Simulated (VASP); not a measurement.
Set up this calculation in VASP 6.6.1, as the native input.

| Property | Result |
| --- | --- |
| Task | relaxation of cell and atoms |
| Functional | r2SCAN |
| Potentials or basis | VASP PAW PBE potentials, release 64 (Sb, P) |
| Cutoff | 600 eV |
| k mesh | 6 × 6 × 6 |
| Occupations | gaussian, width 0.1 eV |
| Spin | no spin polarisation |
| Dipole correction | no |
| Further INCAR settings | ALGO = Normal; EDIFF = 1e-06; IBRION = 2; EDIFFG = -0.04; NSW = 90; ISIF = 3 |

Crystal: SbP.

```xyz
2
Lattice="3.4831 0.0000 0.0000 0.0000 3.4831 0.0000 0.0000 0.0000 3.3903" Properties=species:S:1:pos:R:3 pbc="T T T"
Sb    1.7415    1.7415    1.6951
P     0.0000    0.0000    0.0000
```

The input as run:

POSCAR

```
SbP
1.0
    3.4830561628      0.0000000000      0.0000000000
    0.0000000000      3.4830561628      0.0000000000
    0.0000000000      0.0000000000      3.3902637242
Sb P
1 1
Direct
    0.5000000000      0.5000000000      0.5000000000
    0.0000000000      0.0000000000      0.0000000000
```

INCAR.step1

```
SYSTEM = SbP
ALGO = Normal
EDIFF = 1E-4
ENCUT = 600
GGA = PE
ISMEAR = 0
LASPH = .True.
LCHARG = .False.
LREAL = .False.
LWAVE = .True.
NELM = 100
PREC = Accurate
SIGMA = 0.1
```

INCAR.step2

```
SYSTEM = SbP
ALGO = Normal
EDIFF = 1E-6
EDIFFG = -0.04
ENCUT = 600
IBRION = 2
ISIF = 3
ISMEAR = 0
ISTART = 1
LASPH = .True.
LCHARG = .False.
LMIXTAU = .True.
LREAL = .False.
LWAVE = .False.
METAGGA = R2SCAN
NELM = 100
NSW = 90
PREC = Accurate
SIGMA = 0.1
```

KPOINTS

```
k-points
0
Gamma
  6 6 6
  0 0 0
```

Potentials or basis: VASP PAW PBE potentials, release 64 (Sb, P).

Run with:

```sh
$ cat potpaw_PBE.64/Sb/POTCAR potpaw_PBE.64/P/POTCAR > POTCAR
$ cp INCAR.step1 INCAR
$ mpirun -np 1 vasp_std > vasp.out
$ cp INCAR.step2 INCAR
$ mpirun -np 1 vasp_std > vasp.out
```

Results of the run:

The relaxed volume is 20.67 Å³/atom and the relaxed cell is a = 3.568 Å, b = 3.568 Å, c = 3.247 Å, α = 90.00°, β = 90.00°, γ = 90.00°. The space group after relaxing (to 0.1 Å) is P4/mmm (No. 123) and the energy gained by relaxing is 8.5 meV/atom. The ionic steps are 8. The pressure after relaxing is -0.3 GPa and the band gap on the k mesh is zero (bands 5 and 6 overlap by 4.73 eV).

Caveat: the PAW data sets were made with another functional, which shifts forces and pressure a little; spin-orbit coupling is left out, which moves the levels of the heavy elements.

Wall time 7.5 min on 1 thread of Intel Xeon 8259CL, with other jobs on the host, peak memory 0.18 GiB.
